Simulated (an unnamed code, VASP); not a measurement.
HC2Cl5: VASP beside the unnamed code

```
H C Cl
1.0
    10.46543    0.00000    0.00000
     0.00000   10.73206    0.00000
     0.00000    0.00000    6.25105
H C Cl
4 8 20
Direct
  0.26018 0.25000 0.82533
  0.23982 0.75000 0.32533
  0.76018 0.25000 0.67467
  0.73982 0.75000 0.17467
  0.05434 0.25000 0.83642
  0.44566 0.75000 0.33642
  0.55434 0.25000 0.66358
  0.94566 0.75000 0.16358
  0.18628 0.25000 0.94947
  0.31372 0.75000 0.44947
  0.68628 0.25000 0.55053
  0.81372 0.75000 0.05053
  0.04571 0.38488 0.67002
  0.45429 0.61512 0.17002
  0.54571 0.11512 0.82998
  0.95429 0.88488 0.32998
  0.95429 0.61512 0.32998
  0.54571 0.38488 0.82998
  0.45429 0.88488 0.17002
  0.04571 0.11512 0.67002
  0.92629 0.25000 0.02263
  0.57371 0.75000 0.52263
  0.42629 0.25000 0.47737
  0.07371 0.75000 0.97737
  0.20747 0.11387 0.10690
  0.29253 0.88613 0.60690
  0.70747 0.38613 0.39310
  0.79253 0.61387 0.89310
  0.79253 0.88613 0.89310
  0.70747 0.11387 0.39310
  0.29253 0.61387 0.60690
  0.20747 0.38613 0.10690
```

Alike in both runs: functional PBE; dispersion D3(BJ); k mesh 2 × 2 × 4; occupations gaussian, width 0.02 eV; no spin polarisation.

The unnamed code relaxed the structure, and its values are those at the end. VASP's run is a single point on that final structure, the one shown.

|  | VASP | unnamed code |
| --- | --- | --- |
| version | VASP 6.6.1 | unnamed code |
| potentials or method | VASP PAW PBE potentials, release 64 (H, C, Cl) | scalar-relativistic, plane waves, PAW |
| plane-wave cutoff (eV) | 520 | 420 |
| valence electrons in the cell | 176 | 176 |

VASP gave:

* gap on the k mesh at the Fermi level (eV): 4.49
* least direct gap on the mesh (eV): 4.49
* pressure (GPa): -0.3
* rms of the force components (eV/Å): 0.060

**Question.** Estimate the unnamed code's values.

**Answer.** gap on the k mesh at the Fermi level (eV): 4.43; least direct gap on the mesh (eV): 4.43; pressure (GPa): 0.0; rms of the force components (eV/Å): 0.002.

Run times:

|  | VASP | unnamed code |
| --- | --- | --- |
| wall time | not given | 207 s |
| run on | 1 MPI rank | 8 threads |
| processor | Intel Xeon Platinum 8481C (Sapphire Rapids) | Intel Xeon at 2.5 GHz (Skylake/Cascade Lake) |
| GPUs | 1 NVIDIA H100 GPU | none |
| launch command | `mpirun -np 1 vasp_std > vasp.out` | `dft run input.yaml --threads 8 --pin off --max-ram 22528MiB --backend cpu --events-out ev --progress --plain --runs-dir out` |

Each time is that of a single run on a host shared with other jobs, which can slow it. The unnamed code's time covers its whole relaxation, of 8 steps. The unnamed code was a development build. These times show the scale of the cost.
